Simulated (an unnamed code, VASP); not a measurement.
**One calculation of CdH2O2, two programs**

The input INCAR:

```
SYSTEM = CdH2O2
PREC = Accurate
ENCUT = 700
EDIFF = 1E-6
ISMEAR = 0
SIGMA = 0.01
LREAL = .FALSE.
LASPH = .TRUE.
NELM = 120
ALGO = Normal
ISIF = 2
LWAVE = .FALSE.
LCHARG = .FALSE.
GGA = PS
NBANDS = 25
GGA_COMPAT = .FALSE.
```

The input KPOINTS:

```
regular mesh
0
G
  6 6 4
  0 0 0
```

Contents of POSCAR:

```
CdH2O2
1.0
    3.5617922789      0.0000000000      0.0000000000
   -1.7808910737      3.0845941997      0.0000000000
    0.0000000000      0.0000000000      4.7040788487
Cd H O
1 2 2
Direct
    0.0000000000      0.0000000000      0.0000000000
    0.6666666667      0.3333333333      0.5509600000
    0.3333333333      0.6666666667      0.4490400000
    0.6666666667      0.3333333333      0.7593700000
    0.3333333333      0.6666666667      0.2406300000
```

Input for the unnamed code:

```yaml
crystal:
  lattice:
    - [3.561792278911948, 0.0, 0.0]
    - [-1.7808910736589547, 3.0845941997126443, 0.0]
    - [0.0, 0.0, 4.704078848749006]
  atoms:
    - { symbol: Cd, position: [0.0, 0.0, 0.0] }
    - { symbol: H, position: [0.6666666666666666, 0.3333333333333333, 0.55096] }
    - { symbol: H, position: [0.3333333333333333, 0.6666666666666666, 0.44904] }
    - { symbol: O, position: [0.6666666666666666, 0.3333333333333333, 0.75937] }
    - { symbol: O, position: [0.3333333333333333, 0.6666666666666666, 0.24063] }
basis:
  ecutwfc: 450.0
kpoints:
  mp_grid:
    grid: [6, 6, 4]
hamiltonian:
  xc: pbesol
scf:
  occupations:
    method: fixed
output:
  stress: true
```

Alike in both runs: task single point; functional PBEsol; k mesh 6 × 6 × 4; no spin polarisation.

|  | VASP | unnamed code |
| --- | --- | --- |
| version | VASP 6.6.1 | unnamed code |
| potentials or method | VASP PAW PBE potentials, release 64 (Cd_sv_GW, H, O), cutoff 700 eV | plane waves, PAW |
| occupations | gaussian, width 0.01 eV | fixed |
| valence electrons in the cell | 34 | 34 |

The unnamed code gave:

```
pressure (GPa)                                                : -4.6
traceless stress, the component that is largest in VASP (GPa) : 0.04
```

Q: Estimate VASP's values.

A: Pressure (GPa): -4.6; traceless stress, the component that is largest in VASP (GPa): 0.57.

VASP's potentials were made for PBE, not for PBEsol. The unnamed code's warnings: structure snapped to symmetry.

Time and hardware:

- unnamed code: 1.2 s of wall time on 1 thread of an Intel Xeon at 2.3 GHz.

Each run was timed once on a host shared with other jobs, which can slow it. A run may also have computed things that aren't shown. The unnamed code was a development build.
